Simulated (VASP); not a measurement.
Runs of VASP 6.6.1 on NaCuH3. The structure is that of space group Pm-3m (No. 221), or close to it. The cells are those of the table. 

```csv
task,cell,k mesh,gap on the mesh (eV),pressure (GPa)
single point,"a = 3.573 Å, 5 atoms",10 × 10 × 10,none,(b)
single point,"a = 3.506, b = 3.506, c = 3.500 Å, 5 atoms",6 × 6 × 6,none,0.2
single point,"a = 3.539 Å, 5 atoms",10 × 10 × 10,none,(a)
single point,"a = 3.395 Å, 5 atoms",10 × 10 × 10,none,7.9
relaxation of cell and atoms,"relaxed from a = 3.441, b = 3.441, c = 3.646 Å, 5 atoms",6 × 6 × 6,none,0.1
single point,"a = 3.432 Å, 5 atoms",10 × 10 × 10,none,5.0
```

Alike in all rows: level PBE; potentials or basis VASP PAW PBE potentials, release 64 (Na_pv, Cu, H); no spin polarisation; cutoff (eV) 600; smearing gaussian 0.1 eV.

Question: Estimate the missing entries.

Answer: (a) -1.7; (b) -3.4.

Caveats: an odd number of electrons without spin polarisation forces a metal; a magnetic or distorted state may lie lower; the cell stands under pressure (at least some runs); the cell stands under tension (at least some runs).

A gap of «none» marks levels without a gap at the run's occupations.

Wall time of the runs with 5 atoms in the input: PBE single point (5 runs), 25 to 61 s each; PBE cell relaxation, 76 s. They ran on one MPI rank of Intel Xeon (Emerald Rapids) or Intel Xeon 8481C. Launch command: `mpirun -np 1 vasp_std > vasp.out`. The times give a sense of scale, and aren't a controlled comparison. The hosts were shared with other jobs.
